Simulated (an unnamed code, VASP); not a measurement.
# One calculation of AlP, two programs

```
Al P
1.0
     3.91773    0.00000    0.00000
    -1.95887    3.39286    0.00000
     0.00000    0.00000   24.60000
Al P
1 1
Direct
  0.33333 0.66667 0.33330
  0.66667 0.33333 0.33337
```

Alike in both runs: task single point; functional PBE-based global hybrid; k mesh 6 × 6 × 1; no spin polarisation.

```csv
,VASP,unnamed code
version,VASP 6.6.1,unnamed code
potentials or method,"VASP PAW PBE potentials, release 64 (Al, P)",plane waves
plane-wave cutoff (eV),400,420
occupations,"gaussian, width 0.01 eV",fixed
valence electrons in the cell,8,8
```

The unnamed code gave:

| Item | Value |
| --- | --- |
| gap on the k mesh at the Fermi level (eV) | 2.98 |

Question: What did VASP give for the same quantities?

Answer: gap on the k mesh at the Fermi level (eV): 2.99.

VASP's potentials were made for PBE, not for PBE-based global hybrid. The unnamed code's warnings: stress exchange threshold loose, stress scf threshold loose.

Cost of the runs:

|  | VASP | unnamed code |
| --- | --- | --- |
| wall time | not given | 17 s |
| run on | 1 core | 4 threads |
| processor | Intel Xeon 8259CL | Arm Neoverse V1 |
| launch command | `mpirun -np 1 vasp_std > vasp.out` | `dft run input.yaml --threads 4 --pin off --max-ram 4608MiB --backend cpu --events-out ev --progress --plain --runs-dir out` |

Each run was timed once on a host shared with other jobs, which can slow it. A run may also have computed things that aren't shown. The unnamed code was a development build. These times show the scale of the cost.
